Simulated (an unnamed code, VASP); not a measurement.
**One calculation of Mo, two programs**

The input INCAR:

```
  PREC = Accurate
  ENCUT = 520
  EDIFF = 1E-7
  ISMEAR = 0
  SIGMA = 0.15
  LREAL = False
  LASPH = True
  NELM = 80
  ALGO = Normal
  ISIF = 2
  LWAVE = False
  LCHARG = False
  GGA = PS
  NBANDS = 13
```

The input KPOINTS:

```
regular mesh
0
Gamma
  18 18 18
```

Contents of POSCAR:

```
Mo
1.0
    2.8722859171      0.0000000000      0.0000000000
   -1.4361429585      2.4874725711      0.0000000000
    0.0000000000      0.0000000000      2.4274216650
Mo
1
Direct
    0.0000000000      0.0000000000      0.5000000000
```

Input for the unnamed code:

```yaml
crystal:
  lattice:
    - [2.8722859171, 0.0, 0.0]
    - [-1.4361429585, 2.4874725711, 0.0]
    - [0.0, 0.0, 2.427421665]
  atoms:
    - { symbol: Mo, position: [0.0, 0.0, 0.5] }
basis:
  ecutwfc: 420
kpoints:
  mp_grid: { grid: [18, 18, 18] }
hamiltonian:
  xc: pbesol
scf:
  occupations: { method: gaussian, width: 0.15 }
output:
  forces: true
  stress: true
  eigenvalues: true
```

Change from the starting cell: strain +0.050 along x and y, -0.050 along z, atoms carried along.

Alike in both runs: task single point; functional PBEsol; k mesh 18 × 18 × 18; occupations gaussian, width 0.15 eV; no spin polarisation.

|  | VASP | unnamed code |
| --- | --- | --- |
| version | VASP 6.6.1 | unnamed code |
| potentials or method | VASP PAW PBE potentials, release 64 (Mo_sv) | scalar-relativistic, plane waves, PAW |
| plane-wave cutoff (eV) | 520 | 420 |
| valence electrons in the cell | 14 | 14 |

The unnamed code gave:

| Item | Value |
| --- | --- |
| gap on the k mesh at the Fermi level (eV) | none |
| pressure (GPa) | -10.6 |
| traceless stress, the component that is largest in VASP (GPa) | 10.16 |

What did VASP give for the same quantities?

gap on the k mesh at the Fermi level (eV): none; pressure (GPa): -10.1; traceless stress, the component that is largest in VASP (GPa): 10.66.

VASP's potentials were made for PBE, not for PBEsol. A gap of «none» marks a metal or a gap that the smearing closes.

Cost of the runs:

|  | unnamed code | VASP |
| --- | --- | --- |
| wall time | 4.8 s | not given |
| run on | 1 thread | 1 core |
| processor | Arm Neoverse V1 | Intel Xeon Platinum 8559C (Emerald Rapids) |
| launch command | `dft run input.yaml --threads 1 --pin off --max-ram 2560MiB --backend cpu --events-out ev --progress --plain --runs-dir out` | `mpirun -np 1 vasp_std > vasp.out` |

Each run was timed once on a host shared with other jobs, which can slow it. A time includes anything else that the run computed. The unnamed code was a development build. These times show the scale of the cost.
